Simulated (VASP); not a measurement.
# HgSe (Imm2) in VASP: single point with PBE

Aim: the single point of HgSe with PBE.

Program: VASP 6.6.1. These are calculated values, not measurements. Logs are shortened: lines on timing, memory, paths and dates and some standing lists are left out, and cuts for length are marked.

### Step 1. The cell of the first run

The structure is orthorhombic, space group Imm2 (No. 44). The conventional cell has a = 4.410 Å, b = 4.410 Å, c = 6.236 Å, α = 90.00°, β = 90.00°, γ = 90.00°. Within 3.5 Å of Hg (site symmetry mm2) lie 4 Se at 2.69 to 2.71 Å. Se (site symmetry mm2) has 4 Hg at 2.69 to 2.71 Å within 3.5 Å.

### Step 2. Single point, PBE, non-collinear spin, zero start, spin-orbit coupling (atom 1 (Hg) moved 0.02 Å along z)

File INCAR:

```
  PREC = Accurate
  ENCUT = 500
  EDIFF = 1E-6
  ISMEAR = 0
  SIGMA = 0.05
  LREAL = False
  LASPH = True
  NELM = 200
  ALGO = Normal
  ISIF = 2
  LWAVE = False
  LCHARG = True
  LNONCOLLINEAR = True
  MAGMOM = 0 0 0 0 0 0
  LORBIT = 11
  LSORBIT = True
  GGA_COMPAT = False
  LORBMOM = True
  GGA = PE
  LVHAR = True
  NBANDS = 30
```

File KPOINTS:

```
regular mesh
0
Gamma
  10 10 10
```

File POSCAR:

```
HgSe
1.0
    0.0000000000      3.1182044413      3.1182044413
    3.1182044413      0.0000000000      3.1182044413
    3.1182044413      3.1182044413      0.0000000000
Hg Se
1 1
Direct
    0.0032069738      0.0032069738     -0.0032069738
    0.7500000000      0.7500000000      0.7500000000
```

Potentials or basis: VASP PAW PBE potentials, release 64 (Hg, Se).

Run with:

```console
> cat potpaw_PBE.64/Hg/POTCAR potpaw_PBE.64/Se/POTCAR > POTCAR
> mpirun -np 1 vasp_ncl > vasp.out
```

OUTCAR:

```text
PREC = Accurate
   ENCUT = 500
   EDIFF = 1E-6
   ISMEAR = 0
   LREAL = False
   LASPH = True
   NELM = 200
   ISIF = 2
   LNONCOLLINEAR = True
   LORBIT = 11
   LSORBIT = True
   GGA = PE

 ion  position               nearest neighbor table
   1  0.003  0.003  0.997-   2 2.69   2 2.69   2 2.71   2 2.71
   2  0.750  0.750  0.750-   1 2.69   1 2.69   1 2.71   1 2.71

  LATTYP: Found a face centered cubic cell.
 ALAT       =     6.2364088826

  Lattice vectors:

 A1 = (   0.0000000000,   3.1182044413,   3.1182044413)
 A2 = (   3.1182044413,   0.0000000000,   3.1182044413)
 A3 = (   3.1182044413,   3.1182044413,   0.0000000000)

Analysis of symmetry for initial positions (statically):
=====================================================================
 Subroutine PRICEL returns:
 Original cell was already a primitive cell.

 Routine SETGRP: Setting up the symmetry group for a
 face centered cubic supercell.

 Subroutine GETGRP returns: Found  4 space group operations
 (whereof  4 operations were pure point group operations)
 out of a pool of 48 trial point group operations.

The static configuration has the point symmetry C_2v.

Analysis of symmetry for dynamics (positions and initial velocities):
=====================================================================
 Subroutine PRICEL returns:
 Original cell was already a primitive cell.

 Routine SETGRP: Setting up the symmetry group for a
 face centered cubic supercell.

 Subroutine GETGRP returns: Found  4 space group operations
 (whereof  4 operations were pure point group operations)
 out of a pool of 48 trial point group operations.

The dynamic configuration has the point symmetry C_2v.

Analysis of structural, dynamic, and magnetic symmetry:
=====================================================================
 Subroutine PRICEL returns:
 Original cell was already a primitive cell.

 Routine SETGRP: Setting up the symmetry group for a
 face centered cubic supercell.

 Subroutine GETGRP returns: Found  4 space group operations
 (whereof  4 operations were pure point group operations)
 out of a pool of 48 trial point group operations.

The overall configuration has the point symmetry C_2v.

 Subroutine INISYM returns: Found  4 space group operations
 (whereof  4 operations are pure point group operations),
 and found     1 'primitive' translations

----------------------------------------------------------------------------------------

                                     Primitive cell

  volume of cell :      60.6378

  direct lattice vectors                    reciprocal lattice vectors
     0.000000000  3.118204441  3.118204441    -0.160348691  0.160348691  0.160348691
     3.118204441  0.000000000  3.118204441     0.160348691 -0.160348691  0.160348691
     3.118204441  3.118204441  0.000000000     0.160348691  0.160348691 -0.160348691

  length of vectors
     4.409807011  4.409807011  4.409807011     0.277732079  0.277732079  0.277732079

  position of ions in fractional coordinates (direct lattice)
     0.003206974  0.003206974  0.996793026
     0.750000000  0.750000000  0.750000000

  ion indices of the primitive-cell ions
   primitive index   ion index
                 1           1
                 2           2

----------------------------------------------------------------------------------------

 KPOINTS: regular mesh

Automatic generation of k-mesh.
 Grid dimensions read from file:
 generate k-points for:   10   10   10

 Generating k-lattice:

  Cartesian coordinates                     Fractional coordinates (reciprocal lattice)
    -0.016034869  0.016034869  0.016034869     0.100000000  0.000000000  0.000000000
     0.016034869 -0.016034869  0.016034869     0.000000000  0.100000000  0.000000000
     0.016034869  0.016034869 -0.016034869     0.000000000  0.000000000  0.100000000

  Length of vectors
     0.027773208  0.027773208  0.027773208

  Shift w.r.t. Gamma in fractional coordinates (k-lattice)
     0.000000000  0.000000000  0.000000000

 Subroutine IBZKPT returns following result:
 ===========================================

 Found    305 irreducible k-points:

 Following reciprocal coordinates:
            Coordinates               Weight
  0.000000  0.000000  0.000000      1.000000
  0.100000  0.000000  0.000000      2.000000
 -0.100000  0.000000  0.000000      2.000000
  0.000000  0.000000  0.100000      2.000000
  0.000000  0.000000 -0.100000      2.000000
  0.200000  0.000000  0.000000      2.000000
[... 16 lines left out ...]
  0.200000  0.100000  0.000000      2.000000
 -0.200000 -0.100000  0.000000      2.000000
 [... further k-points ...]
   k-points           NKPTS =    305   k-points in BZ     NKDIM =    305   number of bands    NBANDS=     30
[... 27 lines left out ...]
   PSTRESS=    0.0 pullay stress
   NELECT =      18.0000    total number of electrons
   NUPDOWN=      -1.0000    fix difference up-down
   EMIN   =  10.00;   EMAX   =-10.00  energy-range for DOS
   EFERMI =   0.00;   METHOD = LEGACY
   ISMEAR =     0;   SIGMA  =   0.05  broadening in eV -4-tet -1-fermi 0-gaus
   EFERMI_NEDOS =   21; number of points for ismear=-14 and -15
   IALGO  =     38    algorithm
   IMIX   =      4    mixing-type and parameters
     AMIX     =   0.40;   BMIX     =  1.00
     AMIX_MAG =   1.60;   BMIX_MAG =  1.00
  volume/ion in A,a.u.               =      30.32       204.60
  Fermi-wavevector in a.u.,A,eV,Ry     =   1.092072  2.063716 16.226583  1.192620
  Thomas-Fermi vector in A             =   2.228330
   LORBIT       =     11    0 simple, 1 ext, 2 COOP (PROOUT), +10 PAW based schemes
   GGA     = PE    functional components
   LHFCALC =     F    Hartree Fock is set to
   AEXX    =    0.0000 exact exchange contribution
   IVDW    =     0    specifies the selected vdW correction
   LEPSILON=     F    determine dielectric tensor
   LRPA    =     F    only Hartree local field effects (RPA)
 Gauss-broadening in eV      SIGMA  =   0.05
  energy-cutoff  :      500.00
  volume of cell :       60.64
 maximum number of plane-waves:      3144
   NGX = 17   NGY = 17   NGZ = 17

 number of electron      18.0000000 magnetization       0.0000000      0.0000000      0.0000000

 number of electron      17.9999997 magnetization      -0.0000000     -0.0000000     -0.0000000

 number of electron      17.9999997 magnetization       0.0000000      0.0000000     -0.0000000

 number of electron      17.9999997 magnetization       0.0000000     -0.0000000     -0.0000000

 Free energy of the ion-electron system (eV)
  ---------------------------------------------------
  ext. energy  EPLUGINS =         0.00000000
  ---------------------------------------------------
  free energy    TOTEN  =        -4.38442068 eV

  energy without entropy =       -4.38434096  energy(sigma->0) =       -4.38438082

 E-fermi :   1.1402     XC(G=0):  -8.7005

 val. band max:        1.1372369281   @ k =   0.0000   0.0000   0.0000
 cond. band min:       1.4771523395   @ k =   0.0000   0.0000   0.1000
 fundamental gap:      0.3399154115
 Fermi energy:         1.1402029179

 k-point     1 :       0.0000    0.0000    0.0000
  band No.  band energies     occupation
      1     -11.9224      1.00000
      2     -11.9224      1.00000
      3      -6.5132      1.00000
      4      -6.5132      1.00000
      5      -6.4896      1.00000
      6      -6.4896      1.00000
[... 781 lines left out ...]
     29      11.2965      0.00000
     30      11.3662      0.00000

 [... further k-points ...]

------------------------ aborting loop because EDIFF is reached ----------------------------------------

  FORCE on cell =-STRESS in cart. coord.  units (eV):
  Direction    XX          YY          ZZ          XY          YZ          ZX
  --------------------------------------------------------------------------------------
  -------------------------------------------------------------------------------------
  Total        0.1420749      0.1420749      0.1396100     -0.0765155      0.0000000      0.0000000
  in kB        3.7539131      3.7539131      3.6887855     -2.0216984      0.0000000      0.0000000
  external PRESSURE =       3.7322039 kB  Pullay stress =       0.0000000 kB

 VOLUME and BASIS-vectors are now :
 -----------------------------------------------------------------------------
  energy-cutoff  :      500.00
  volume of cell :       60.64
      direct lattice vectors                 reciprocal lattice vectors
     0.000000000  3.118204441  3.118204441    -0.160348691  0.160348691  0.160348691
     3.118204441  0.000000000  3.118204441     0.160348691 -0.160348691  0.160348691
     3.118204441  3.118204441  0.000000000     0.160348691  0.160348691 -0.160348691

 POSITION                                       TOTAL-FORCE (eV/Angst)
 -----------------------------------------------------------------------------------
      3.11820      3.11820      0.02000         0.000000      0.000000     -0.054722
      4.67731      4.67731      4.67731         0.000000      0.000000      0.054722
 -----------------------------------------------------------------------------------
    total drift:                                0.000000      0.000000      0.000157

  FREE ENERGIE OF THE ION-ELECTRON SYSTEM (eV)
  ---------------------------------------------------
  free  energy   TOTEN  =        -4.3844206761 eV

  energy  without entropy=       -4.3843409605  energy(sigma->0) =       -4.38438082

 orbital moment (x)

 # of ion     p       d       tot
 ----------------------------------------
  1         0.000   0.000   0.000
  2         0.000   0.000   0.000
 ----------------------------------------
            0.000   0.000   0.000

 orbital moment (y)

 # of ion     p       d       tot
 ----------------------------------------
  1         0.000   0.000   0.000
  2         0.000   0.000   0.000
 ----------------------------------------
            0.000   0.000   0.000

 orbital moment (z)

 # of ion     p       d       tot
 ----------------------------------------
  1         0.000   0.000   0.000
  2        -0.000   0.000  -0.000
 ----------------------------------------
            0.000   0.000   0.000

 Spin-Orbit-Coupling matrix elements

 Ion:    1  E_soc:     -0.5562830
 l=   1
     0.0000000    -0.0263483    -0.0263571
    -0.0263483     0.0000000    -0.0263483
    -0.0263571    -0.0263483     0.0000000
 l=   2
     0.0000000    -0.0133692     0.0000000    -0.0133692    -0.0529959
    -0.0133692     0.0000000    -0.0397442    -0.0133691    -0.0132480
     0.0000000    -0.0397442     0.0000000    -0.0397442     0.0000000
    -0.0133692    -0.0133691    -0.0397442     0.0000000    -0.0132480
    -0.0529959    -0.0132480     0.0000000    -0.0132480     0.0000000
 l=   3
     0.0000000     0.0000000     0.0000000     0.0000000     0.0000000     0.0000000     0.0000000
     0.0000000     0.0000000     0.0000000     0.0000000     0.0000000     0.0000000     0.0000000
     0.0000000     0.0000000     0.0000000     0.0000000     0.0000000     0.0000000     0.0000000
     0.0000000     0.0000000     0.0000000     0.0000000     0.0000000     0.0000000     0.0000000
     0.0000000     0.0000000     0.0000000     0.0000000     0.0000000     0.0000000     0.0000000
     0.0000000     0.0000000     0.0000000     0.0000000     0.0000000     0.0000000     0.0000000
     0.0000000     0.0000000     0.0000000     0.0000000     0.0000000     0.0000000     0.0000000

 Ion:    2  E_soc:     -0.0480008
 l=   1
     0.0000000    -0.0079794    -0.0079784
    -0.0079794     0.0000000    -0.0079794
    -0.0079784    -0.0079794     0.0000000
 l=   2
     0.0000000    -0.0000096     0.0000000    -0.0000096    -0.0000115
    -0.0000096     0.0000000    -0.0000086    -0.0000096    -0.0000029
     0.0000000    -0.0000086     0.0000000    -0.0000086     0.0000000
    -0.0000096    -0.0000096    -0.0000086     0.0000000    -0.0000029
    -0.0000115    -0.0000029     0.0000000    -0.0000029     0.0000000
 l=   3
     0.0000000     0.0000000     0.0000000     0.0000000     0.0000000     0.0000000     0.0000000
     0.0000000     0.0000000     0.0000000     0.0000000     0.0000000     0.0000000     0.0000000
     0.0000000     0.0000000     0.0000000     0.0000000     0.0000000     0.0000000     0.0000000
     0.0000000     0.0000000     0.0000000     0.0000000     0.0000000     0.0000000     0.0000000
     0.0000000     0.0000000     0.0000000     0.0000000     0.0000000     0.0000000     0.0000000
     0.0000000     0.0000000     0.0000000     0.0000000     0.0000000     0.0000000     0.0000000
     0.0000000     0.0000000     0.0000000     0.0000000     0.0000000     0.0000000     0.0000000

 total charge

# of ion       s       p       d       tot
------------------------------------------
    1        0.703   0.368   9.390  10.461
    2        1.467   2.272   0.029   3.768
--------------------------------------------------
tot          2.169   2.640   9.419  14.228

 magnetization (x)

# of ion       s       p       d       tot
------------------------------------------
    1        0.000   0.000   0.000   0.000
    2       -0.000   0.000   0.000  -0.000
--------------------------------------------------
tot         -0.000   0.000   0.000  -0.000

 magnetization (y)

# of ion       s       p       d       tot
------------------------------------------
    1        0.000   0.000   0.000   0.000
    2        0.000   0.000   0.000   0.000
--------------------------------------------------
tot          0.000   0.000   0.000   0.000

 magnetization (z)

# of ion       s       p       d       tot
------------------------------------------
    1        0.000   0.000   0.000   0.000
    2        0.000   0.000   0.000   0.000
--------------------------------------------------
tot          0.000   0.000   0.000   0.000
```

Run time: 19 min. Hardware: 1 thread of Oxide Virtual Turin-like, shared host; peak memory 0.82 GiB.

Results:

```yaml
Free_energy: -4.3844 eV
Pressure: 0.4 GPa
Largest_force: 0.055 eV/Å
Net_moment: 0.00 μB per cell
Valence_electrons_inside_the_program's_atomic_spheres: Hg 10.46; Se 3.77
```

Forces in eV/Å, atoms in the order of the input:
```
Hg   0.000  0.000 -0.055
Se   0.000  0.000  0.055
```

Moments on the atoms (μB; x, y, z):
```
Hg  0.00 0.00 0.00
Se  0.00 0.00 0.00
```

Caveat: the cell differs from its parent crystal (atom 1 (Hg) moved 0.02 Å along z).
